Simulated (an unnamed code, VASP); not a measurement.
## One calculation of YMg2CdSe, two programs

```
CELL_PARAMETERS angstrom
-3.89751 3.89751 5.74605
3.89751 -3.89751 5.74605
3.89751 3.89751 -5.74605
ATOMIC_POSITIONS crystal
Y 0.75000 0.25000 0.50000
Y 0.25000 0.75000 0.50000
Mg 0.74997 0.24997 0.99994
Mg 0.25003 0.75003 0.00006
Mg 0.75003 0.74997 0.50000
Mg 0.24997 0.25003 0.50000
Cd 0.50000 0.00000 0.50000
Cd 0.00000 0.50000 0.50000
Se 0.00000 0.00000 0.00000
Se 0.50000 0.50000 0.00000
```

Alike in both runs: functional PBE; k mesh 4 × 4 × 4; occupations gaussian, width 0.2 eV; no spin polarisation.

The unnamed code relaxed the structure, and its values are those at the end. VASP's run is a single point on that final structure, the one shown.

|  | VASP | unnamed code |
| --- | --- | --- |
| version | VASP 6.6.1 | unnamed code |
| potentials or method | VASP PAW PBE potentials, release 64 (Y_sv, Mg, Cd, Se) | scalar-relativistic, plane waves, PAW |
| plane-wave cutoff (eV) | 520 | 420 |
| valence electrons in the cell | 66 | 134 |

```tsv
	VASP	unnamed code	unnamed code less VASP
gap on the k mesh at the Fermi level (eV)	none	none	-
pressure (GPa)	0.2	0.2	+0.02
```

A gap of «none» marks a metal or a gap that the smearing closes. VASP's potentials hold 66 valence electrons a cell and the unnamed code's 134, so a difference there can come from the potentials and not from the codes.

Time and hardware:

|  | unnamed code | VASP |
| --- | --- | --- |
| wall time | 167 s | not given |
| run on | 1 thread | 1 core |
| processor | Arm Neoverse V2 | AMD EPYC 9R45 (Zen 5) |
| launch command | `dft run input.yaml --threads 1 --pin off --max-ram 2560MiB --backend cpu --events-out ev --progress --plain --runs-dir out` | `mpirun -np 1 vasp_std > vasp.out` |

Each run was timed once on a host shared with other jobs, which can slow it. The unnamed code's time covers its whole relaxation, of 8 steps. The unnamed code was a development build.
